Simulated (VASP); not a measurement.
# Te2Mo (2H sheet) in VASP: notebook, part 2 of 2

VASP 6.6.1. The steps go on from the part before.

## 4. Single point, PBE

This run uses another cell than the first one, of 112.49 Å³/atom, 1.685 times its volume.

File INCAR:

```
SYSTEM = Te2Mo
  PREC = Accurate
  ENCUT = 400
  EDIFF = 1E-6
  ISMEAR = 0
  SIGMA = 0.02
  LREAL = .False.
  LASPH = .True.
  NELM = 120
  ALGO = Normal
  ISIF = 2
  LWAVE = .False.
  LCHARG = .True.
  LDIPOL = .True.
  IDIPOL = 3
  DIPOL = 0.5 0.5 0.292
  GGA = PE
  LELF = .True.
  LVHAR = .True.
  LVACPOTAV = .True.
  NBANDS = 20
  GGA_COMPAT = .False.
  NELMDL = -8
```

File KPOINTS:

```
Automatic mesh
0
Gamma
  12 12 1
  0 0 0
```

File POSCAR:

```
Te2Mo
1.0
    3.5550966322      0.0000000000      0.0000000000
   -1.7775483161      3.0788039964      0.0000000000
    0.0000000000      0.0000000000     30.8329319200
Mo Te
1 2
Direct
    0.3333333333      0.6666666667      0.2918956920
    0.6666666667      0.3333333333      0.3505301905
    0.6666666667      0.3333333333      0.2332611935
```

Potentials or basis: VASP PAW PBE potentials, release 64 (Mo_sv, Te).

Started as:

```console
> cat potpaw_PBE.64/Mo_sv/POTCAR potpaw_PBE.64/Te/POTCAR > POTCAR
> mpirun -np 1 vasp_std > vasp.out
```

OUTCAR:

```text
SYSTEM = Te2Mo
   PREC = Accurate
   ENCUT = 400
   EDIFF = 1E-6
   ISMEAR = 0
   LREAL = .False.
   LASPH = .True.
   NELM = 120
   ISIF = 2
   GGA = PE
   NELMDL = -8

 ion  position               nearest neighbor table
   1  0.333  0.667  0.292-   3 2.74   2 2.74   3 2.74   2 2.74   3 2.74   2 2.74
   2  0.667  0.333  0.351-   1 2.74   1 2.74   1 2.74   3 3.62
   3  0.667  0.333  0.233-   1 2.74   1 2.74   1 2.74   2 3.62

  LATTYP: Found a hexagonal cell.
 ALAT       =     3.5550966322
 C/A-ratio  =     8.6728815303

  Lattice vectors:

 A1 = (   3.5550966322,   0.0000000000,   0.0000000000)
 A2 = (  -1.7775483161,   3.0788039964,   0.0000000000)
 A3 = (   0.0000000000,   0.0000000000,  30.8329319200)

Analysis of symmetry for initial positions (statically):
=====================================================================
 Subroutine PRICEL returns:
 Original cell was already a primitive cell.

 Routine SETGRP: Setting up the symmetry group for a
 hexagonal supercell.

 Subroutine GETGRP returns: Found 12 space group operations
 (whereof  6 operations were pure point group operations)
 out of a pool of 24 trial point group operations.

The static configuration has the point symmetry C_3v.
 The point group associated with its full space group is D_3h.

Analysis of symmetry for dynamics (positions and initial velocities):
=====================================================================
 Subroutine PRICEL returns:
 Original cell was already a primitive cell.

 Routine SETGRP: Setting up the symmetry group for a
 hexagonal supercell.

 Subroutine GETGRP returns: Found 12 space group operations
 (whereof  6 operations were pure point group operations)
 out of a pool of 24 trial point group operations.

The dynamic configuration has the point symmetry C_3v.
 The point group associated with its full space group is D_3h.

[... 115 lines left out ...]
  volume/ion in A,a.u.               =     112.49       759.14
  Fermi-wavevector in a.u.,A,eV,Ry     =   0.696600  1.316382  6.602240  0.485251
  Thomas-Fermi vector in A             =   1.779695
   LORBIT       =      0    0 simple, 1 ext, 2 COOP (PROOUT), +10 PAW based schemes
   GGA     = PE    functional components
   LHFCALC =     F    Hartree Fock is set to
   AEXX    =    0.0000 exact exchange contribution
   IVDW    =     0    specifies the selected vdW correction
   LEPSILON=     F    determine dielectric tensor
   LRPA    =     F    only Hartree local field effects (RPA)
 non-spin polarized calculation
 Gauss-broadening in eV      SIGMA  =   0.02
  energy-cutoff  :      400.00
  volume of cell :      337.48
 maximum number of plane-waves:      6168
 NGX is ok and might be reduce to    24
   NGX = 11   NGY = 11   NGZ =101

 dipolmoment           0.000000      0.000000     -0.000008 electrons x Angstroem

 number of electron      25.9999998 magnetization

 dipolmoment           0.000000      0.000000      0.000004 electrons x Angstroem

 Free energy of the ion-electron system (eV)
  ---------------------------------------------------
  ext. energy  EPLUGINS =         0.00000000
  ---------------------------------------------------
  free energy    TOTEN  =       -18.02268725 eV

  energy without entropy =      -18.02268725  energy(sigma->0) =      -18.02268725

 E-fermi :  -1.9096     XC(G=0):  -2.7268

 val. band max:       -2.0229943206   @ k =   0.3333   0.3333   0.0000
 cond. band min:      -0.9461535389   @ k =   0.3333   0.3333   0.0000
 fundamental gap:      1.0768407817
 Fermi energy:        -1.9096460627

 k-point     1 :       0.0000    0.0000    0.0000
  band No.  band energies     occupation
      1     -62.7084      2.00000
      2     -36.8571      2.00000
      3     -36.7537      2.00000
      4     -36.7537      2.00000
      5     -14.5537      2.00000
      6     -13.6165      2.00000
[... 426 lines left out ...]
     19       3.1060      0.00000
     20       5.2865      0.00000

------------------------ aborting loop because EDIFF is reached ----------------------------------------

  FORCE on cell =-STRESS in cart. coord.  units (eV):
  Direction    XX          YY          ZZ          XY          YZ          ZX
  --------------------------------------------------------------------------------------
  -------------------------------------------------------------------------------------
  Total       -0.1021412     -0.1021412     -0.0579874     -0.0000000      0.0000000      0.0000000
  in kB       -0.4849122     -0.4849122     -0.2752933     -0.0000000      0.0000000      0.0000000
  external PRESSURE =      -0.4150392 kB  Pullay stress =       0.0000000 kB

 VOLUME and BASIS-vectors are now :
 -----------------------------------------------------------------------------
  energy-cutoff  :      400.00
  volume of cell :      337.48
      direct lattice vectors                 reciprocal lattice vectors
     3.555096632  0.000000000  0.000000000     0.281286306  0.162400725  0.000000000
    -1.777548316  3.078803996  0.000000000     0.000000000  0.324801449  0.000000000
     0.000000000  0.000000000 30.832931920     0.000000000  0.000000000  0.032432855

 POSITION                                       TOTAL-FORCE (eV/Angst)
 -----------------------------------------------------------------------------------
     -0.00000      2.05254      9.00000        -0.000000      0.000000     -0.000000
      1.77755      1.02627     10.80787         0.000000     -0.000000      0.014418
      1.77755      1.02627      7.19213         0.000000     -0.000000     -0.014418
 -----------------------------------------------------------------------------------
    total drift:                                0.000001     -0.000000      0.000082

  FREE ENERGIE OF THE ION-ELECTRON SYSTEM (eV)
  ---------------------------------------------------
  free  energy   TOTEN  =       -18.0226872473 eV

  energy  without entropy=      -18.0226872473  energy(sigma->0) =      -18.02268725

 vacuum level on the upper side and lower side of the slab         2.859         2.859
```

OSZICAR:

```text
N       E                     dE             d eps       ncg     rms          rms(c)
DAV:   1     0.114874329577E+03    0.11487E+03   -0.10925E+04  1064   0.764E+02
DAV:   2    -0.865942528474E+01   -0.12353E+03   -0.11953E+03  1068   0.168E+02
DAV:   3    -0.185290670360E+02   -0.98696E+01   -0.97914E+01  1116   0.417E+01
[... 18 lines left out ...]
DAV:  22    -0.180226752132E+02   -0.14637E-04   -0.45760E-07   732   0.152E-03    0.785E-04
DAV:  23    -0.180226825521E+02   -0.73389E-05   -0.17621E-07   704   0.108E-03    0.518E-04
DAV:  24    -0.180226852774E+02   -0.27253E-05   -0.47990E-08   636   0.655E-04    0.209E-04
DAV:  25    -0.180226864446E+02   -0.11673E-05   -0.11405E-08   540   0.335E-04    0.145E-04
DAV:  26    -0.180226872473E+02   -0.80270E-06   -0.80020E-09   516   0.252E-04
   1 F= -.18022687E+02 E0= -.18022687E+02  d E =-.176105E-17
```

stdout:

```text
POSCAR found type information on POSCAR MoTe
 POSCAR found :  2 types and       3 ions
 scaLAPACK will be used
 LDA part: xc-table for (Slater+PW92), standard interpolation
 POSCAR, INCAR and KPOINTS ok, starting setup
 FFT: planning ... GRIDC
 FFT: planning ... GRID_SOFT
 FFT: planning ... GRID
 WAVECAR not read
 entering main loop
 -----------------------------------------------------------------------------
|                                                                             |
|           W    W    AA    RRRRR   N    N  II  N    N   GGGG   !!!           |
|           W    W   A  A   R    R  NN   N  II  NN   N  G    G  !!!           |
|           W    W  A    A  R    R  N N  N  II  N N  N  G       !!!           |
|           W WW W  AAAAAA  RRRRR   N  N N  II  N  N N  G  GGG   !            |
|           WW  WW  A    A  R   R   N   NN  II  N   NN  G    G                |
|           W    W  A    A  R    R  N    N  II  N    N   GGGG   !!!           |
|                                                                             |
|     Did not find any points to average over, which means that no vacuum     |
|     field-free region was found. Please increase the size of  your cell     |
|     in the dimension of the dipole correction to obtain accurate            |
|     workfunction values.                                                    |
|                                                                             |
 -----------------------------------------------------------------------------
```

Wall time 1.8 min (1 thread of AMD EPYC 9R45 (Zen 5), shared host); peak memory 0.34 GiB.

What came out:

```
Free energy            : -18.0227 eV
Largest force          : 0.014 eV/Å
Band gap on the k mesh : 1.08 eV, direct
```

Forces on the atoms (eV/Å):
```
Mo   0.000  0.000  0.000
Te   0.000  0.000  0.014
Te   0.000  0.000 -0.014
```

Levels at points of the mesh, in eV from the valence-band top:
| k point | band 11 | band 12 | band 13 | band 14 | band 15 | band 16 |
| --- | --- | --- | --- | --- | --- | --- |
| (0.00, 0.00, 0.00) | -0.87 | -0.87 | -0.45 | 3.05 | 3.05 | 3.32 |
| (0.50, 0.00, 0.00) | -1.61 | -0.72 | -0.32 | 1.40 | 1.73 | 3.26 |

Caveat: spin-orbit coupling is left out, which moves the levels of the heavy elements.

## 5. Single point, PBE

This run uses another cell than the first one, of 112.49 Å³/atom, 1.685 times its volume.

File INCAR:

```
PREC = Accurate
ENCUT = 520
EDIFF = 1E-6
ISMEAR = 0
SIGMA = 0.02
LREAL = False
LASPH = True
NELM = 100
ALGO = Normal
ISIF = 2
LWAVE = False
LCHARG = True
LDIPOL = True
IDIPOL = 3
DIPOL = 0.5 0.5 0.292
GGA = PE
LELF = True
LVHAR = True
LVACPOTAV = True
NBANDS = 20
```

File KPOINTS:

```
regular mesh
0
Gamma
  12 12 1
```

POSCAR is that of step 4.

Started as:

```console
> cat potpaw_PBE.64/Mo_sv/POTCAR potpaw_PBE.64/Te/POTCAR > POTCAR
> mpirun -np 1 vasp_std > vasp.out
```

Wall time 4.9 min (1 thread of AMD EPYC 7R13 (Zen 3), shared host); peak memory 0.48 GiB.

Results (log left out):

```yaml
Free_energy: -18.0245 eV
Largest_force: 0.013 eV/Å
Band_gap_on_the_k_mesh: 1.08 eV, direct
```

Forces on the atoms (eV/Å):
```
Mo   0.000  0.000  0.000
Te   0.000  0.000  0.013
Te   0.000  0.000 -0.013
```

Levels at points of the mesh, in eV from the valence-band top:
```csv
k point,band 9,band 10,band 11,band 12,band 13,band 14,band 15,band 16,band 17,band 18
"(0.00, 0.00, 0.00)",-1.64,-1.64,-0.87,-0.87,-0.45,3.05,3.05,3.32,3.32,4.19
"(0.50, 0.00, 0.00)",-3.28,-2.27,-1.61,-0.72,-0.32,1.40,1.73,3.26,3.64,3.94
```

Caveat: spin-orbit coupling is left out, which moves the levels of the heavy elements.

## 6. Summary

```csv
cell,k mesh,cutoff (eV),smearing,gap on the mesh (eV),largest force (eV/Å)
"a = 3.585, b = 3.585, c = 18.000 Å, angles 90.0, 90.0, 120.0°, 3 atoms",6 × 6 × 1,400,gaussian 0.1 eV,0.97,0.57
"a = 3.585, b = 3.585, c = 18.000 Å, angles 90.0, 90.0, 120.0°, 3 atoms",12 × 12 × 1,400,gaussian 0.02 eV,0.97,0.56
"a = 3.555, b = 3.555, c = 30.833 Å, angles 90.0, 90.0, 120.0°, 3 atoms",12 × 12 × 1,400,gaussian 0.02 eV,1.08,0.01
"a = 3.555, b = 3.555, c = 30.833 Å, angles 90.0, 90.0, 120.0°, 3 atoms",12 × 12 × 1,520,gaussian 0.02 eV,1.08,0.01
```

Alike in all rows: task single point; level PBE; potentials or basis VASP PAW PBE potentials, release 64 (Mo_sv, Te); no spin polarisation.

Caveats: spin-orbit coupling is left out, which moves the levels of the heavy elements.

Total energies depend on the potentials used, so only differences within one code and one set of settings carry meaning.
